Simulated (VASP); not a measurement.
# ZrSi3 (Pm-3m) in VASP: a series of runs

Runs on ZrSi3. Level: PBE. Tasks: single point, relaxation of cell and atoms.

Everything below comes from runs of VASP 6.6.1. Logs are shortened: lines on timing, memory, paths and dates and some standing lists are left out, and cuts for length are marked.

### 1 The cell of the first run

It takes space group Pm-3m (No. 221, cubic). Conventional cell: a = 3.987 Å, b = 3.987 Å, c = 3.987 Å, α = 90.00°, β = 90.00°, γ = 90.00°. Zr (site symmetry m-3m) has 12 Si at 2.82 Å within 3.7 Å. Si (site symmetry 4/mmm) has 4 Zr at 2.82 Å and 8 Si at 2.82 Å within 3.7 Å.

### 2 Single point, PBE

The input, INCAR:

```
SYSTEM = ZrSi3
  PREC = Accurate
  ENCUT = 500
  EDIFF = 1E-6
  ISMEAR = -1
  SIGMA = 0.0648
  LREAL = .FALSE.
  LASPH = .TRUE.
  NELM = 120
  ALGO = Normal
  ISIF = 2
  LWAVE = .FALSE.
  LCHARG = .FALSE.
  GGA = PE
  NBANDS = 20
  GGA_COMPAT = .FALSE.
```

The input, KPOINTS:

```
Automatic mesh
0
G
  9 9 9
  0 0 0
```

The input, POSCAR:

```
ZrSi3
1.0
    3.9867075838      0.0000000000      0.0000000000
    0.0000000000      3.9867075838      0.0000000000
    0.0000000000      0.0000000000      3.9867075838
Zr Si
1 3
Direct
    0.0000000000      0.0000000000      0.0000000000
    0.0000000000      0.5000000000      0.5000000000
    0.5000000000      0.0000000000      0.5000000000
    0.5000000000      0.5000000000      0.0000000000
```

Potentials or basis: VASP PAW PBE potentials, release 64 (Zr_sv, Si).

Launch:

```sh
$ cat potpaw_PBE.64/Zr_sv/POTCAR potpaw_PBE.64/Si/POTCAR > POTCAR
$ mpirun -np 1 vasp_std > vasp.out
```

OUTCAR:

```text
SYSTEM = ZrSi3
   PREC = Accurate
   ENCUT = 500
   EDIFF = 1E-6
   ISMEAR = -1
   LREAL = .FALSE.
   LASPH = .TRUE.
   NELM = 120
   ISIF = 2
   GGA = PE

 ion  position               nearest neighbor table
   1  0.000  0.000  0.000-   2 2.82   3 2.82   4 2.82   2 2.82   3 2.82   2 2.82   4 2.82   2 2.82
                             3 2.82   4 2.82   3 2.82   4 2.82
   2  0.000  0.500  0.500-   1 2.82   3 2.82   4 2.82   1 2.82   4 2.82   1 2.82   3 2.82   1 2.82
                             3 2.82   4 2.82   4 2.82   3 2.82
   3  0.500  0.000  0.500-   1 2.82   2 2.82   4 2.82   1 2.82   4 2.82   2 2.82   4 2.82   4 2.82
                             1 2.82   2 2.82   1 2.82   2 2.82
   4  0.500  0.500  0.000-   1 2.82   2 2.82   3 2.82   2 2.82   3 2.82   1 2.82   3 2.82   3 2.82
                             1 2.82   2 2.82   2 2.82   1 2.82

  LATTYP: Found a simple cubic cell.
 ALAT       =     3.9867075838

  Lattice vectors:

 A1 = (   3.9867075838,   0.0000000000,   0.0000000000)
 A2 = (   0.0000000000,   3.9867075838,   0.0000000000)
 A3 = (   0.0000000000,   0.0000000000,   3.9867075838)

Analysis of symmetry for initial positions (statically):
=====================================================================
 Subroutine PRICEL returns:
 Original cell was already a primitive cell.

 Routine SETGRP: Setting up the symmetry group for a
 simple cubic supercell.

 Subroutine GETGRP returns: Found 48 space group operations
 (whereof 48 operations were pure point group operations)
 out of a pool of 48 trial point group operations.

The static configuration has the point symmetry O_h .

Analysis of symmetry for dynamics (positions and initial velocities):
=====================================================================
 Subroutine PRICEL returns:
 Original cell was already a primitive cell.

 Routine SETGRP: Setting up the symmetry group for a
 simple cubic supercell.

 Subroutine GETGRP returns: Found 48 space group operations
 (whereof 48 operations were pure point group operations)
 out of a pool of 48 trial point group operations.

The dynamic configuration has the point symmetry O_h .

 Subroutine INISYM returns: Found 48 space group operations
 (whereof 48 operations are pure point group operations),
 and found     1 'primitive' translations

----------------------------------------------------------------------------------------
[... 90 lines left out ...]
   ICHARG =      2    charge: 1-file 2-atom 10-const
   ISPIN  =      1    spin polarized calculation?
   LNONCOLLINEAR =      F non collinear calculations
   LSORBIT =      F    spin-orbit coupling
   LASPH  =      T    aspherical Exc in radial PAW
   ENCUT  =  500.0 eV  36.75 Ry    6.06 a.u.   7.27  7.27  7.27*2*pi/ulx,y,z
   NELM   =    120;   NELMIN=  2; NELMDL= -5     # of ELM steps
   EDIFF  = 0.1E-05   stopping-criterion for ELM
   LREAL  =      F    real-space projection
   EDIFFG = 0.1E-04   stopping-criterion for IOM
   NSW    =      0    number of steps for IOM
   IBRION =     -1    ionic relax: 0-MD 1-quasi-New 2-CG
   NFREE  =      0    steps in history (QN), initial steepest desc. (CG)
   ISIF   =      2    stress and relaxation
   ISYM   =      2    0-nonsym 1-usesym 2-fastsym
   POTIM  = 0.5000    time-step for ionic-motion
   TEBEG  =    0.0;   TEEND  =   0.0 temperature during run
   PSTRESS=    0.0 pullay stress
   NELECT =      24.0000    total number of electrons
   NUPDOWN=      -1.0000    fix difference up-down
   EMIN   =  10.00;   EMAX   =-10.00  energy-range for DOS
   EFERMI =   0.00;   METHOD = LEGACY
   ISMEAR =    -1;   SIGMA  =   0.06  broadening in eV -4-tet -1-fermi 0-gaus
   EFERMI_NEDOS =   21; number of points for ismear=-14 and -15
   IALGO  =     38    algorithm
   IMIX   =      4    mixing-type and parameters
     AMIX     =   0.40;   BMIX     =  1.00
     AMIX_MAG =   1.60;   BMIX_MAG =  1.00
  volume/ion in A,a.u.               =      15.84       106.90
  Fermi-wavevector in a.u.,A,eV,Ry     =   1.184489  2.238359 19.089152  1.403013
  Thomas-Fermi vector in A             =   2.320702
   LORBIT       =      0    0 simple, 1 ext, 2 COOP (PROOUT), +10 PAW based schemes
   GGA     = PE    functional components
   LHFCALC =     F    Hartree Fock is set to
   AEXX    =    0.0000 exact exchange contribution
   IVDW    =     0    specifies the selected vdW correction
   LEPSILON=     F    determine dielectric tensor
   LRPA    =     F    only Hartree local field effects (RPA)
 non-spin polarized calculation
  energy-cutoff  :      500.00
  volume of cell :       63.36
 maximum number of plane-waves:      1629
 NGX is ok and might be reduce to    30

 number of electron      24.0000001 magnetization

 Free energy of the ion-electron system (eV)
  ---------------------------------------------------
  ext. energy  EPLUGINS =         0.00000000
  ---------------------------------------------------
  free energy    TOTEN  =       -25.32585002 eV

  energy without entropy =      -25.29930308  energy(sigma->0) =      -25.31257655

 E-fermi :  10.6753     XC(G=0): -11.3820

 val. band max:       10.6308642379   @ k =   0.3333   0.3333   0.0000
 cond. band min:      10.7050992435   @ k =   0.3333   0.2222   0.1111
 fundamental gap:      0.0742350057
 Fermi energy:        10.6753265222

 k-point     1 :       0.0000    0.0000    0.0000
  band No.  band energies     occupation
      1     -38.6451      2.00000
      2     -16.7491      2.00000
      3     -16.7491      2.00000
      4     -16.7491      2.00000
      5      -2.3246      2.00000
      6       4.7359      2.00000
[... 541 lines left out ...]
     19      15.7822      0.00000
     20      16.6720      0.00000

 [... further k-points ...]
[... 5 lines left out ...]
  --------------------------------------------------------------------------------------
  -------------------------------------------------------------------------------------
  Total        0.0161885      0.0161885      0.0161885     -0.0000000     -0.0000000      0.0000000
  in kB        0.4093312      0.4093312      0.4093312     -0.0000000     -0.0000000      0.0000000
  external PRESSURE =       0.4093312 kB  Pullay stress =       0.0000000 kB

 VOLUME and BASIS-vectors are now :
 -----------------------------------------------------------------------------
  energy-cutoff  :      500.00
  volume of cell :       63.36
      direct lattice vectors                 reciprocal lattice vectors
     3.986707584  0.000000000  0.000000000     0.250833546  0.000000000  0.000000000
     0.000000000  3.986707584  0.000000000     0.000000000  0.250833546  0.000000000
     0.000000000  0.000000000  3.986707584     0.000000000  0.000000000  0.250833546

 POSITION                                       TOTAL-FORCE (eV/Angst)
 -----------------------------------------------------------------------------------
      0.00000      0.00000      0.00000         0.000000      0.000000      0.000000
      0.00000      1.99335      1.99335         0.000000      0.000000      0.000000
      1.99335      0.00000      1.99335         0.000000      0.000000      0.000000
      1.99335      1.99335      0.00000         0.000000      0.000000      0.000000
 -----------------------------------------------------------------------------------
    total drift:                                0.000000     -0.000000      0.000000

  FREE ENERGIE OF THE ION-ELECTRON SYSTEM (eV)
  ---------------------------------------------------
  free  energy   TOTEN  =       -25.3258500247 eV

  energy  without entropy=      -25.2993030786  energy(sigma->0) =      -25.31257655
```

stdout:

```text
POSCAR found type information on POSCAR ZrSi
 POSCAR found :  2 types and       4 ions
 scaLAPACK will be used
 LDA part: xc-table for (Slater+PW92), standard interpolation
 POSCAR, INCAR and KPOINTS ok, starting setup
 FFT: planning ... GRIDC
 FFT: planning ... GRID_SOFT
 FFT: planning ... GRID
 WAVECAR not read
 entering main loop
```

It took 29 s on 1 thread of Intel Xeon (Emerald Rapids), shared host; peak memory 0.19 GiB.

Results:

* Free energy: -25.3259 eV
* Pressure: 0.0 GPa
* Band gap on the k mesh: zero (bands 12 and 13 overlap by 2.27 eV)

### 3 Relaxation of cell and atoms, PBE

This run uses another cell than the first one, of 15.01 Å³/atom.

The input, INCAR:

```
ALGO = Normal
EDIFF = 1E-7
EDIFFG = -0.01
ENCUT = 500
GGA = PE
GGA_COMPAT = False
IBRION = 2
ISIF = 3
ISMEAR = -1
LASPH = True
LCHARG = False
LREAL = False
LWAVE = False
NELM = 120
NELMIN = 4
NSW = 80
PREC = Accurate
SIGMA = 0.0648
```

The input, KPOINTS:

```
k-points
0
Gamma
  9 9 9
```

The input, POSCAR:

```
ZrSi3
1.0
    3.9158380000      0.0000000000      0.0000000000
    0.0000000000      3.9158380000      0.0000000000
    0.0000000000      0.0000000000      3.9158380000
Zr Si
1 3
Direct
    0.0000000000      0.0000000000      0.0000000000
    0.0000000000      0.5000000000      0.5000000000
    0.5000000000      0.0000000000      0.5000000000
    0.5000000000      0.5000000000      0.0000000000
```

Potentials or basis: VASP PAW PBE potentials, release 64 (Zr_sv, Si).

Launch:

```sh
$ cat potpaw_PBE.64/Zr_sv/POTCAR potpaw_PBE.64/Si/POTCAR > POTCAR
$ mpirun -np 1 vasp_std > vasp.out
```

Wall time 83 s (1 thread of Intel Xeon 8481C, shared host); peak memory 0.18 GiB.

It converged, with:

| Property | Result |
| --- | --- |
| Free energy | -25.3251 eV |
| Relaxed volume | 15.85 Å³/atom |
| Relaxed cell | a = 3.987 Å, b = 3.987 Å, c = 3.987 Å, α = 90.00°, β = 90.00°, γ = 90.00° |
| Space group after relaxing (to 0.1 Å) | Pm-3m (No. 221) |
| Energy gained by relaxing | 17.1 meV/atom |
| Ionic steps | 3 |
| Pressure after relaxing | 0.0 GPa |
| Band gap on the k mesh | zero (bands 12 and 13 overlap by 2.27 eV) |

The path:
```tsv
step	energy change (eV)	largest force (eV/Å)	pressure (GPa)	volume (Å³)
1	0.0000	0.0000	6.89	60.04
2	-0.0376	0.0000	-3.92	65.83
3	-0.0685	0.0000	-0.01	63.40
```

Final structure:
```cif
data_structure
_symmetry_space_group_name_H-M 'P 1'
_symmetry_Int_Tables_number 1
_cell_length_a 3.9874
_cell_length_b 3.9874
_cell_length_c 3.9874
_cell_angle_alpha 90.000
_cell_angle_beta 90.000
_cell_angle_gamma 90.000
_cell_volume 63.40
loop_
_atom_site_label
_atom_site_type_symbol
_atom_site_fract_x
_atom_site_fract_y
_atom_site_fract_z
_atom_site_occupancy
Zr1 Zr 0.00000 0.00000 0.00000 1
Si1 Si 0.00000 0.50000 0.50000 1
Si2 Si 0.50000 0.00000 0.50000 1
Si3 Si 0.50000 0.50000 0.00000 1
```

Levels at points of the mesh, in eV from the Fermi level:
```
           k point  band 8  band 9  band 10  band 11  band 12  band 13  band 14  band 15  band 16
(0.00, 0.00, 0.00)   -4.02   -4.02    -4.02    -0.23    -0.23    -0.23     0.57     2.07     2.07
```

The gap in the log of VASP goes by the Fermi energy; the results here count the filled bands.